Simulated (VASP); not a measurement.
Al7Tl, 8 atoms in the cell. The typed cell holds 8 atoms: a = 5.164 Å, b = 5.466 Å, c = 5.544 Å, α = 83.50°, β = 77.30°, γ = 83.70°. 

| Quantity | Value |
| --- | --- |
| Program | VASP 6.6.1 |
| Task | single point |
| Functional | PBE |
| Potentials or basis | VASP PAW PBE potentials, release 64 (Al, Tl_d) |
| Cutoff | 500 eV |
| k mesh | 4 × 4 × 4 |
| Occupations | gaussian, width 0.1 eV |
| Spin | no spin polarisation |
| Dipole correction | no |
| Further INCAR settings | ALGO = Normal; EDIFF = 1e-06; NBANDS = 27 |

Potentials or basis: VASP PAW PBE potentials, release 64 (Al, Tl_d).

Run with:

```sh
$ cat potpaw_PBE.64/Al/POTCAR potpaw_PBE.64/Tl_d/POTCAR > POTCAR
$ mpirun -np 1 vasp_std > vasp.out
```

Hardware: 1 thread of Intel(R) Xeon(R) Processor (Emerald Rapids), on a shared host.

**Question.** How long does it take, and how much memory?

**Answer.** Run time: 2.1 min on 1 thread of Intel(R) Xeon(R) Processor (Emerald Rapids), with other jobs on the host, peak memory 0.31 GiB. Counts: scf iterations 13, k points 36.
